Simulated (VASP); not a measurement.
# In12Se11 (a cell with a defect) in VASP: single point with PBEsol

Aim: the single point of In12Se11 (a cell with a defect) with PBEsol.

All numbers are computed with VASP 6.6.1; they aren't measurements. Logs are shortened: lines on timing, memory, paths and dates and some standing lists are left out, and cuts for length are marked.

**1. The cell of the first run**

The cell holds a defect, 23 atoms: a = 7.947 Å, b = 11.921 Å, c = 8.447 Å, α = 76.40°, β = 76.40°, γ = 60.00°.

**2. Single point, PBEsol, collinear spin**

Input file INCAR:

```
SYSTEM = In12Se11
ALGO = Normal ; EDIFF = 1E-6
ENCUT = 400 ; GGA = PS
GGA_COMPAT = .FALSE. ; ISIF = 2
ISMEAR = 0 ; ISPIN = 2
LASPH = .TRUE. ; LCHARG = .FALSE.
LORBIT = 11 ; LREAL = .FALSE.
LWAVE = .FALSE. ; MAGMOM = 0.03 0.01 0.03 0.01 0.01 0 0.06 0.04 0 0 0 0 0.04 0.01 0.07 -0.01 0.02 0.01 0.01 0 0.03 0.02 0
NBANDS = 132 ; NELECT = 221.0
NELM = 200 ; NUPDOWN = 1.0
PREC = Accurate ; SIGMA = 0.01
```

Input file KPOINTS:

```
Automatic mesh
0
Gamma
  1 1 1
  0.25 0.25 0.25
```

Input file POSCAR:

```
In12Se11
1.0
   -3.9736966600      6.8826445000      0.0000000000
  -11.9210899700      0.0000000000      0.0000000000
   -1.9868483300      1.1471074200      8.1298164600
In Se
12 11
Direct
    0.4283348596      0.3091019614      0.3320306205
    0.5212070077      0.3254771609     -0.0112529638
    0.4367505866      0.6371880063      0.3264382566
    0.5238791173      0.6541280049     -0.0189827452
    0.4129948596      0.9815976686      0.3431666690
    0.5131345293      0.9898933840      0.0024382570
    0.9040291313      0.3177045057      0.3386998452
    1.0170598170      0.3180311277     -0.0077390929
    0.9219659103      0.6437026711      0.3501933479
    1.0113149814      0.6611428095      0.0108629894
    0.9353805835      0.9671533401      0.3443246849
    1.0179587557      0.9881971689      0.0027723942
    0.2136734143      0.1136484824      0.8345173181
    0.0510124604      0.0766708501      0.5035635433
    0.1999973914      0.4556074633      0.8499776228
    0.0693370434      0.3987533655      0.4998276810
    0.2079851951      0.7839008178      0.8380086139
    0.0843499982      0.7228983692      0.5074365105
    0.7114764469      0.1145321579      0.8408727143
    0.5705483937      0.0693298764      0.4971451239
    0.7168569050      0.4482043824      0.8239483015
    0.7167292337      0.7838769431      0.8381024266
    0.5563723185      0.7341587928      0.4995540512
```

Potentials or basis: VASP PAW PBE potentials, release 64 (In_d, Se).

Run with:

```console
cat potpaw_PBE.64/In_d/POTCAR potpaw_PBE.64/Se/POTCAR > POTCAR
mpirun -np 1 vasp_std > vasp.out
```

OUTCAR:

```text
SYSTEM = In12Se11
   EDIFF = 1E-6
   ENCUT = 400
   GGA = PS
   ISIF = 2
   ISMEAR = 0
   ISPIN = 2
   LASPH = .TRUE.
   LORBIT = 11
   LREAL = .FALSE.
   NELECT = 221.0
   NELM = 200
   NUPDOWN = 1.0
   PREC = Accurate

 ion  position               nearest neighbor table
   1  0.428  0.309  0.332-  20 2.65  16 2.66   2 2.80   7 3.85   3 3.93   5 3.95   9 4.01
   2  0.521  0.325  0.989-  21 2.61  15 2.62  19 2.64   1 2.80   8 3.90   4 3.91  12 3.99   6 4.01

   3  0.437  0.637  0.326-  23 2.63  18 2.66   4 2.82   7 3.76   1 3.93   9 3.95  11 3.96   9 4.01

   4  0.524  0.654  0.981-  17 2.61  22 2.61  21 2.64   3 2.82   2 3.91   8 3.96  10 3.98  10 3.98
                            12 4.01   6 4.01
   5  0.413  0.982  0.343-  14 2.65  20 2.66  23 2.69   6 2.79  11 3.88   1 3.95
   6  0.513  0.990  0.002-  19 2.63  13 2.64  22 2.67   5 2.79   8 3.93  10 3.94  12 3.94  12 4.00
                             4 4.01   2 4.01
   7  0.904  0.318  0.339-  14 2.66  16 2.69   8 2.85   3 3.76   1 3.85   9 3.98
   8  0.017  0.318  0.992-  15 2.62  13 2.63  21 2.64   7 2.85   2 3.90  12 3.91   6 3.93   4 3.96

   9  0.922  0.644  0.350-  18 2.63  23 2.64  16 2.65  10 2.77  11 3.90   3 3.95   7 3.98   1 4.01
                             3 4.01
  10  0.011  0.661  0.011-  17 2.63  22 2.63  15 2.65   9 2.77  12 3.91   6 3.94   4 3.98   4 3.98

  11  0.935  0.967  0.344-  14 2.64  20 2.65  18 2.69  12 2.78   5 3.88   9 3.90   3 3.96
  12  0.018  0.988  0.003-  13 2.64  19 2.65  17 2.66  11 2.78   8 3.91  10 3.91   6 3.94   2 3.99
                             6 4.00   4 4.01
  13  0.214  0.114  0.835-   8 2.63   6 2.64  12 2.64
  14  0.051  0.077  0.504-  11 2.64   5 2.65   7 2.66
  15  0.200  0.456  0.850-   8 2.62   2 2.62  10 2.65
  16  0.069  0.399  0.500-   9 2.65   1 2.66   7 2.69
  17  0.208  0.784  0.838-   4 2.61  10 2.63  12 2.66
  18  0.084  0.723  0.507-   9 2.63   3 2.66  11 2.69
  19  0.711  0.115  0.841-   6 2.63   2 2.64  12 2.65
  20  0.571  0.069  0.497-  11 2.65   1 2.65   5 2.66
  21  0.717  0.448  0.824-   2 2.61   4 2.64   8 2.64
  22  0.717  0.784  0.838-   4 2.61  10 2.63   6 2.67
  23  0.556  0.734  0.500-   3 2.63   9 2.64   5 2.69

  LATTYP: Found a triclinic cell.
 ALAT       =     7.9473933122
 B/A-ratio  =     3.5733837635
 C/A-ratio  =     1.2766236247
 COS(alpha) =     0.0253107468
 COS(beta)  =     0.5874871692
 COS(gamma) =     0.7695786913

  Lattice vectors:

 A1 = (  -3.9736966600,   6.8826445000,   0.0000000000)
 A2 = (  -3.9736966700,  22.9421483400,  16.2596329200)
 A3 = (  -1.9868483300,   5.7355370800,  -8.1298164600)

Analysis of symmetry for initial positions (statically):
=====================================================================
 Subroutine PRICEL returns:
 Original cell was already a primitive cell.

 Routine SETGRP: Setting up the symmetry group for a
 triclinic supercell.

 Subroutine GETGRP returns: Found  1 space group operations
 (whereof  1 operations were pure point group operations)
 out of a pool of  2 trial point group operations.

The static configuration has the point symmetry C_1 .

Analysis of symmetry for dynamics (positions and initial velocities):
=====================================================================
 Subroutine PRICEL returns:
 Original cell was already a primitive cell.

 Routine SETGRP: Setting up the symmetry group for a
 triclinic supercell.

 Subroutine GETGRP returns: Found  1 space group operations
 (whereof  1 operations were pure point group operations)
 out of a pool of  2 trial point group operations.

The dynamic configuration has the point symmetry C_1 .

Analysis of structural, dynamic, and magnetic symmetry:
=====================================================================
 Subroutine PRICEL returns:
 Original cell was already a primitive cell.

 Routine SETGRP: Setting up the symmetry group for a
 triclinic supercell.

 Subroutine GETGRP returns: Found  1 space group operations
 (whereof  1 operations were pure point group operations)
 out of a pool of  2 trial point group operations.
[... 101 lines left out ...]
   k-points           NKPTS =      1   k-points in BZ     NKDIM =      1   number of bands    NBANDS=    132
   number of dos      NEDOS =    301   number of ions     NIONS =     23
   total plane-waves  NPLWV = 241920
   dimension x,y,z NGX =    54 NGY =   80 NGZ =   56
   dimension x,y,z NGXF=   108 NGYF=  160 NGZF=  112
   ions per type =              12  11
   NGX,Y,Z   is equivalent  to a cutoff of  11.30, 11.16, 11.02 a.u.
   NGXF,Y,Z  is equivalent  to a cutoff of  22.59, 22.31, 22.04 a.u.
 SYSTEM =  In12Se11
   PREC   = accura    normal or accurate (medium, high low for compatibility)
   ISTART =      0    job   : 0-new  1-cont  2-samecut
   ICHARG =      2    charge: 1-file 2-atom 10-const
   ISPIN  =      2    spin polarized calculation?
   LNONCOLLINEAR =      F non collinear calculations
   LSORBIT =      F    spin-orbit coupling
   LASPH  =      T    aspherical Exc in radial PAW
   ENCUT  =  400.0 eV  29.40 Ry    5.42 a.u.  12.96 19.44 13.78*2*pi/ulx,y,z
   NELM   =    200;   NELMIN=  2; NELMDL= -5     # of ELM steps
   EDIFF  = 0.1E-05   stopping-criterion for ELM
   LREAL  =      F    real-space projection
   EDIFFG = 0.1E-04   stopping-criterion for IOM
   NSW    =      0    number of steps for IOM
   IBRION =     -1    ionic relax: 0-MD 1-quasi-New 2-CG
   NFREE  =      0    steps in history (QN), initial steepest desc. (CG)
   ISIF   =      2    stress and relaxation
   ISYM   =      2    0-nonsym 1-usesym 2-fastsym
   POTIM  = 0.5000    time-step for ionic-motion
   TEBEG  =    0.0;   TEEND  =   0.0 temperature during run
   PSTRESS=    0.0 pullay stress
   NELECT =     221.0000    total number of electrons
   NUPDOWN=       1.0000    fix difference up-down
   EMIN   =  10.00;   EMAX   =-10.00  energy-range for DOS
   EFERMI =   0.00;   METHOD = LEGACY
   ISMEAR =     0;   SIGMA  =   0.01  broadening in eV -4-tet -1-fermi 0-gaus
   EFERMI_NEDOS =   21; number of points for ismear=-14 and -15
   IALGO  =     38    algorithm
   IMIX   =      4    mixing-type and parameters
     AMIX     =   0.40;   BMIX     =  1.00
     AMIX_MAG =   1.60;   BMIX_MAG =  1.00
  volume/ion in A,a.u.               =      29.00       195.71
  Fermi-wavevector in a.u.,A,eV,Ry     =   1.132804  2.140690 17.459618  1.283246
  Thomas-Fermi vector in A             =   2.269506
   LORBIT       =     11    0 simple, 1 ext, 2 COOP (PROOUT), +10 PAW based schemes
   GGA     = PS    functional components
   LHFCALC =     F    Hartree Fock is set to
   AEXX    =    0.0000 exact exchange contribution
   IVDW    =     0    specifies the selected vdW correction
   LEPSILON=     F    determine dielectric tensor
   LRPA    =     F    only Hartree local field effects (RPA)
 spin polarized calculation
 Gauss-broadening in eV      SIGMA  =   0.01
  energy-cutoff  :      400.00
  volume of cell :      667.04
 maximum number of plane-waves:     12120
 NGX is ok and might be reduce to    54

 number of electron     220.9999994 magnetization       1.0000042

 Free energy of the ion-electron system (eV)
  ---------------------------------------------------
  ext. energy  EPLUGINS =         0.00000000
  ---------------------------------------------------
  free energy    TOTEN  =       -92.55539744 eV

  energy without entropy =      -92.55539744  energy(sigma->0) =      -92.55539744

 E-fermi :   3.3286     XC(G=0):  -9.1564

 val. band max:        3.8304100400   @ k =   0.2500   0.2500   0.2500
 cond. band min:       4.1020701620   @ k =   0.2500   0.2500   0.2500
 fundamental gap:      0.2716601221
 Fermi energy:         3.8908162506

 spin component 1

 k-point     1 :       0.2500    0.2500    0.2500
  band No.  band energies     occupation
      1     -10.7694      1.00000
      2     -10.7144      1.00000
      3     -10.7059      1.00000
      4     -10.6818      1.00000
      5     -10.6710      1.00000
      6     -10.6467      1.00000
[... 114 lines left out ...]
    121       6.6402      0.00000
    122       6.7156      0.00000
 Fermi energy:         3.3286194396

 spin component 2

 k-point     1 :       0.2500    0.2500    0.2500
  band No.  band energies     occupation
      1     -10.7562      1.00000
      2     -10.7063      1.00000
      3     -10.6970      1.00000
      4     -10.6737      1.00000
      5     -10.6588      1.00000
      6     -10.6348      1.00000
[... 114 lines left out ...]
    121       6.6762      0.00000
    122       6.7596      0.00000
 [bands above 122 left out]

------------------------ aborting loop because EDIFF is reached ----------------------------------------

  FORCE on cell =-STRESS in cart. coord.  units (eV):
  Direction    XX          YY          ZZ          XY          YZ          ZX
  --------------------------------------------------------------------------------------
  -------------------------------------------------------------------------------------
  Total       -8.8830533    -10.3981393    -11.5846432     -1.2466621      3.8594661      2.4664098
  in kB      -21.3363832    -24.9754987    -27.8253862     -2.9943827      9.2701288      5.9241190
  external PRESSURE =     -24.7124227 kB  Pullay stress =       0.0000000 kB

 VOLUME and BASIS-vectors are now :
 -----------------------------------------------------------------------------
  energy-cutoff  :      400.00
  volume of cell :      667.04
      direct lattice vectors                 reciprocal lattice vectors
    -3.973696660  6.882644500  0.000000000     0.000000000  0.145292990 -0.020500668
   -11.921089970  0.000000000  0.000000000    -0.083884947 -0.048430997 -0.013667112
    -1.986848330  1.147107420  8.129816460     0.000000000  0.000000000  0.123004007

 POSITION                                       TOTAL-FORCE (eV/Angst)
 -----------------------------------------------------------------------------------
     -6.04660      3.32895      2.69935         0.005269      0.007253     -0.003532
     -7.91565      4.72148      8.03833         0.002645     -0.010241      0.020705
     -9.98007      3.38046      2.65388         0.002794      0.009069     -0.008166
    -11.82879      4.73101      7.97549        -0.001616     -0.014597      0.024103
    -14.02465      3.23615      2.78988         0.001909      0.007155     -0.015631
    -13.84449      3.53452      0.01982         0.007580     -0.005675      0.011537
[... 15 lines left out ...]
    -13.85791      5.89439      6.81362        -0.007772      0.001460     -0.012414
    -11.95537      4.40236      4.06128         0.004206     -0.009248      0.020915
 -----------------------------------------------------------------------------------
    total drift:                                0.000869      0.001437      0.002652

  FREE ENERGIE OF THE ION-ELECTRON SYSTEM (eV)
  ---------------------------------------------------
  free  energy   TOTEN  =       -92.5553974422 eV

  energy  without entropy=      -92.5553974422  energy(sigma->0) =      -92.55539744

 total charge

# of ion       s       p       d       tot
------------------------------------------
    1        0.924   0.543   9.864  11.331
    2        0.861   0.662   9.887  11.411
    3        0.914   0.552   9.864  11.330
    4        0.851   0.662   9.889  11.403
    5        0.872   0.634   9.879  11.384
    6        0.866   0.651   9.883  11.400
[... 15 lines left out ...]
   22        1.481   2.294   0.025   3.801
   23        1.482   2.283   0.026   3.790
--------------------------------------------------
tot         26.819  32.700 118.829 178.348

 magnetization (x)

# of ion       s       p       d       tot
------------------------------------------
    1        0.004   0.041   0.000   0.044
    2        0.003   0.007   0.001   0.011
    3        0.000   0.045   0.001   0.047
    4        0.005   0.011   0.001   0.017
    5        0.003   0.004   0.001   0.007
    6        0.001  -0.000   0.000   0.001
[... 15 lines left out ...]
   22        0.000   0.015   0.000   0.015
   23        0.000   0.003   0.001   0.003
--------------------------------------------------
tot          0.057   0.396   0.013   0.466
```

Run time: 6.6 min. Hardware: 1 thread of Oxide Virtual Turin-like, shared host; peak memory 0.69 GiB.

What came out:

```
Free energy                                           : -92.5554 eV
Largest force                                         : 0.028 eV/Å
Net moment                                            : 1.00 μB per cell
Site moments                                          : In +0.04, +0.01, +0.05, +0.02, +0.00, +0.09, +0.06 (each value once); Se +0.04, +0.01, +0.06, -0.01, +0.02, +0.00, +0.03 (each value once) μB
Valence electrons inside the program's atomic spheres : In 11.33, 11.41, 11.40, 11.38, 11.32, 11.39 (each value once); Se 3.80, 3.79, 3.81, 3.78 (each value once)
```

Forces in eV/Å, atoms in the order of the input:
```
In   0.005  0.007 -0.004
In   0.003 -0.010  0.021
In   0.003  0.009 -0.008
In  -0.002 -0.015  0.024
In   0.002  0.007 -0.016
In   0.008 -0.006  0.012
In   0.002 -0.021 -0.007
In   0.010 -0.005  0.013
In   0.009  0.003 -0.019
In  -0.003  0.009  0.014
In   0.003 -0.002 -0.019
In  -0.004  0.005  0.013
Se   0.010  0.006 -0.023
Se   0.000  0.004  0.006
Se  -0.005  0.002 -0.015
Se  -0.014  0.007  0.012
Se  -0.007 -0.006 -0.023
Se  -0.001  0.001  0.008
Se   0.005  0.006 -0.008
Se  -0.013 -0.010  0.022
Se  -0.006  0.014 -0.011
Se  -0.008  0.001 -0.012
Se   0.004 -0.009  0.021
```

Caveat: the k points lie up to 0.83 Å⁻¹ apart, too coarse for converged energies, forces and pressures; the cell carries a net charge on a neutralising background, which shifts energy and pressure; the cell is charged against a uniform background, so pressure and absolute levels hang on convention; the PAW data sets were made with another functional, which shifts forces and pressure a little; spin-orbit coupling is left out, which moves the levels of the heavy elements; the total moment is fixed, so each spin has its own Fermi level and the state may be an excited one.
